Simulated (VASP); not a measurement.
# PtSe2 in VASP: single point with PBE

Aim: the single point of PtSe2 with PBE.

Everything below comes from runs of VASP 6.6.1. Logs are shortened: lines on timing, memory, paths and dates and some standing lists are left out, and cuts for length are marked.

## 1. The cell of the first run

The cell holds a slab with vacuum, 3 atoms: a = 3.703 Å, b = 3.703 Å, c = 30.062 Å, α = 90.00°, β = 90.00°, γ = 120.00°.

## 2. Single point, PBE, non-collinear spin, zero start, spin-orbit coupling

INCAR reads:

```
SYSTEM = PtSe2
  PREC = Accurate
  ENCUT = 520
  EDIFF = 1E-6
  ISMEAR = 0
  SIGMA = 0.01
  LREAL = .False.
  LASPH = .True.
  NELM = 150
  ALGO = Normal
  ISIF = 2
  LWAVE = .False.
  LCHARG = .False.
  LNONCOLLINEAR = .True.
  MAGMOM = 0 0 0 0 0 0 0 0 0
  LORBIT = 11
  LSORBIT = .True.
  GGA_COMPAT = .False.
  LORBMOM = .True.
  LMAXMIX = 4
  LDIPOL = .True.
  IDIPOL = 3
  DIPOL = 0.5 0.5 0.299
  GGA = PE
  NBANDS = 35
```

KPOINTS reads:

```
Automatic mesh
0
Gamma
  12 12 1
  0 0 0
```

POSCAR reads:

```
PtSe2
1.0
    3.7027862523      0.0000000000      0.0000000000
   -1.8513931261      3.2067069593      0.0000000000
    0.0000000000      0.0000000000     30.0620632936
Pt Se
1 2
Direct
    0.0000000000      0.0000000000      0.2993806484
    0.3333333333      0.6666666667      0.3432360092
    0.6666666667      0.3333333333      0.2555252876
```

Potentials or basis: VASP PAW PBE potentials, release 64 (Pt, Se).

The run is started by

```sh
cat potpaw_PBE.64/Pt/POTCAR potpaw_PBE.64/Se/POTCAR > POTCAR
mpirun -np 1 vasp_ncl > vasp.out
```

OUTCAR:

```text
SYSTEM = PtSe2
   PREC = Accurate
   ENCUT = 520
   EDIFF = 1E-6
   ISMEAR = 0
   LREAL = .False.
   LASPH = .True.
   NELM = 150
   ISIF = 2
   LNONCOLLINEAR = .True.
   LORBIT = 11
   LSORBIT = .True.
   GGA = PE

 ion  position               nearest neighbor table
   1  0.000  0.000  0.299-   2 2.51   3 2.51   2 2.51   3 2.51   2 2.51   3 2.51
   2  0.333  0.667  0.343-   1 2.51   1 2.51   1 2.51
   3  0.667  0.333  0.256-   1 2.51   1 2.51   1 2.51

  LATTYP: Found a hexagonal cell.
 ALAT       =     3.7027862523
 C/A-ratio  =     8.1187682046

  Lattice vectors:

 A1 = (   3.7027862523,   0.0000000000,   0.0000000000)
 A2 = (  -1.8513931261,   3.2067069593,   0.0000000000)
 A3 = (   0.0000000000,   0.0000000000,  30.0620632936)

Analysis of symmetry for initial positions (statically):
=====================================================================
 Subroutine PRICEL returns:
 Original cell was already a primitive cell.

 Routine SETGRP: Setting up the symmetry group for a
 hexagonal supercell.

 Subroutine GETGRP returns: Found 12 space group operations
 (whereof  6 operations were pure point group operations)
 out of a pool of 24 trial point group operations.

The static configuration has the point symmetry C_3v.
 The point group associated with its full space group is D_3d.

Analysis of symmetry for dynamics (positions and initial velocities):
=====================================================================
 Subroutine PRICEL returns:
 Original cell was already a primitive cell.

 Routine SETGRP: Setting up the symmetry group for a
 hexagonal supercell.

 Subroutine GETGRP returns: Found 12 space group operations
 (whereof  6 operations were pure point group operations)
 out of a pool of 24 trial point group operations.

The dynamic configuration has the point symmetry C_3v.
 The point group associated with its full space group is D_3d.

Analysis of structural, dynamic, and magnetic symmetry:
=====================================================================
 Subroutine PRICEL returns:
 Original cell was already a primitive cell.

 Routine SETGRP: Setting up the symmetry group for a
 hexagonal supercell.

 Subroutine GETGRP returns: Found 12 space group operations
 (whereof  6 operations were pure point group operations)
 out of a pool of 24 trial point group operations.

The overall configuration has the point symmetry C_3v.
[... 886 lines left out ...]
      0.00000      0.00000      9.00000        -0.000000      0.000000      0.000000
     -0.00000      2.13780     10.31838         0.000000     -0.000000      0.206095
      1.85139      1.06890      7.68162        -0.000000      0.000000     -0.206095
 -----------------------------------------------------------------------------------
    total drift:                               -0.000000      0.000000      0.000070

  FREE ENERGIE OF THE ION-ELECTRON SYSTEM (eV)
  ---------------------------------------------------
  free  energy   TOTEN  =       -14.6834325248 eV

  energy  without entropy=      -14.6834325248  energy(sigma->0) =      -14.68343252

 vacuum level on the upper side and lower side of the slab         1.897         1.897

 orbital moment (x)

 # of ion     p       d       tot
 ----------------------------------------
  1         0.000   0.000   0.000
  2        -0.000   0.000  -0.000
  3        -0.000   0.000  -0.000
 ----------------------------------------
           -0.000   0.000  -0.000

 orbital moment (y)

 # of ion     p       d       tot
 ----------------------------------------
  1         0.000   0.000   0.000
  2         0.000  -0.000   0.000
  3         0.000   0.000   0.000
 ----------------------------------------
            0.000   0.000   0.000

 orbital moment (z)

 # of ion     p       d       tot
 ----------------------------------------
  1        -0.000   0.000   0.000
  2         0.000  -0.000  -0.000
  3         0.000   0.000   0.000
 ----------------------------------------
           -0.000   0.000   0.000

 Spin-Orbit-Coupling matrix elements

 Ion:    1  E_soc:     -0.7387335
 l=   1
     0.0000000    -0.0330383    -0.0344349
    -0.0330383     0.0000000    -0.0330383
    -0.0344349    -0.0330383     0.0000000
 l=   2
     0.0000000    -0.0197939     0.0000000    -0.0197939    -0.0664372
    -0.0197939     0.0000000    -0.0494861    -0.0242701    -0.0197939
     0.0000000    -0.0494861     0.0000000    -0.0494861     0.0000000
    -0.0197939    -0.0242701    -0.0494861     0.0000000    -0.0197939
    -0.0664372    -0.0197939     0.0000000    -0.0197939     0.0000000
 l=   3
     0.0000000     0.0000000     0.0000000     0.0000000     0.0000000     0.0000000     0.0000000
     0.0000000     0.0000000     0.0000000     0.0000000     0.0000000     0.0000000     0.0000000
     0.0000000     0.0000000     0.0000000     0.0000000     0.0000000     0.0000000     0.0000000
     0.0000000     0.0000000     0.0000000     0.0000000     0.0000000     0.0000000     0.0000000
[... 29 lines left out ...]
 l=   2
     0.0000000     0.0000011     0.0000000     0.0000011    -0.0000110
     0.0000011     0.0000000    -0.0000066    -0.0000016     0.0000011
     0.0000000    -0.0000066     0.0000000    -0.0000066     0.0000000
     0.0000011    -0.0000016    -0.0000066     0.0000000     0.0000011
    -0.0000110     0.0000011     0.0000000     0.0000011     0.0000000
 l=   3
     0.0000000     0.0000000     0.0000000     0.0000000     0.0000000     0.0000000     0.0000000
     0.0000000     0.0000000     0.0000000     0.0000000     0.0000000     0.0000000     0.0000000
     0.0000000     0.0000000     0.0000000     0.0000000     0.0000000     0.0000000     0.0000000
     0.0000000     0.0000000     0.0000000     0.0000000     0.0000000     0.0000000     0.0000000
     0.0000000     0.0000000     0.0000000     0.0000000     0.0000000     0.0000000     0.0000000
     0.0000000     0.0000000     0.0000000     0.0000000     0.0000000     0.0000000     0.0000000
     0.0000000     0.0000000     0.0000000     0.0000000     0.0000000     0.0000000     0.0000000

 total charge

# of ion       s       p       d       tot
------------------------------------------
    1        0.682   0.723   7.978   9.384
    2        1.477   2.256   0.058   3.790
    3        1.477   2.256   0.058   3.790
--------------------------------------------------
tot          3.635   5.235   8.094  16.964

 magnetization (x)

# of ion       s       p       d       tot
------------------------------------------
    1        0.000  -0.000   0.000  -0.000
    2        0.000   0.000  -0.000   0.000
    3        0.000   0.000  -0.000   0.000
--------------------------------------------------
tot          0.000  -0.000  -0.000   0.000

 magnetization (y)

# of ion       s       p       d       tot
------------------------------------------
    1        0.000   0.000  -0.000  -0.000
    2        0.000   0.000  -0.000  -0.000
    3        0.000   0.000  -0.000  -0.000
--------------------------------------------------
tot          0.000   0.000  -0.000  -0.000

 magnetization (z)

# of ion       s       p       d       tot
------------------------------------------
    1        0.000   0.000   0.000   0.000
    2        0.000   0.000   0.000   0.000
    3        0.000   0.000   0.000   0.000
--------------------------------------------------
tot          0.000   0.000   0.000   0.000
```

OSZICAR:

```text
N       E                     dE             d eps       ncg     rms          rms(c)
DAV:   1     0.178297073012E+03    0.17830E+03   -0.65682E+03  1362   0.879E+02
DAV:   2     0.106256227269E+02   -0.16767E+03   -0.15259E+03  2074   0.160E+02
DAV:   3    -0.149766596772E+02   -0.25602E+02   -0.25314E+02  1718   0.732E+01
[... 15 lines left out ...]
DAV:  19    -0.146834255057E+02   -0.59808E-05   -0.14241E-07  1149   0.123E-03    0.453E-04
DAV:  20    -0.146834284329E+02   -0.29272E-05   -0.34843E-08  1082   0.656E-04    0.258E-04
DAV:  21    -0.146834308153E+02   -0.23824E-05   -0.42664E-08  1091   0.573E-04    0.162E-04
DAV:  22    -0.146834322378E+02   -0.14225E-05   -0.26586E-08  1109   0.420E-04    0.579E-05
DAV:  23    -0.146834325248E+02   -0.28700E-06   -0.55772E-09  1134   0.211E-04
   1 F= -.14683433E+02 E0= -.14683433E+02  d E =-.424025E-46  mag=    -0.0000    -0.0000    -0.0000
```

Wall time 7.8 min (1 thread of AMD EPYC 9R45 (Zen 5), shared host); peak memory 1.2 GiB.

What came out:

| Property | Result |
| --- | --- |
| Free energy | -14.6834 eV |
| Largest force | 0.206 eV/Å |
| Net moment | 0.00 μB per cell |
| Valence electrons inside the program's atomic spheres | Pt 9.38; Se 3.79 |

Forces in eV/Å, atoms in the order of the input:
```
Pt   0.000  0.000  0.000
Se   0.000  0.000  0.206
Se   0.000  0.000 -0.206
```

Moments on the atoms (μB; x, y, z):
```
Pt  0.00 0.00 0.00
Se  0.00 0.00 0.00
Se  0.00 0.00 0.00
```
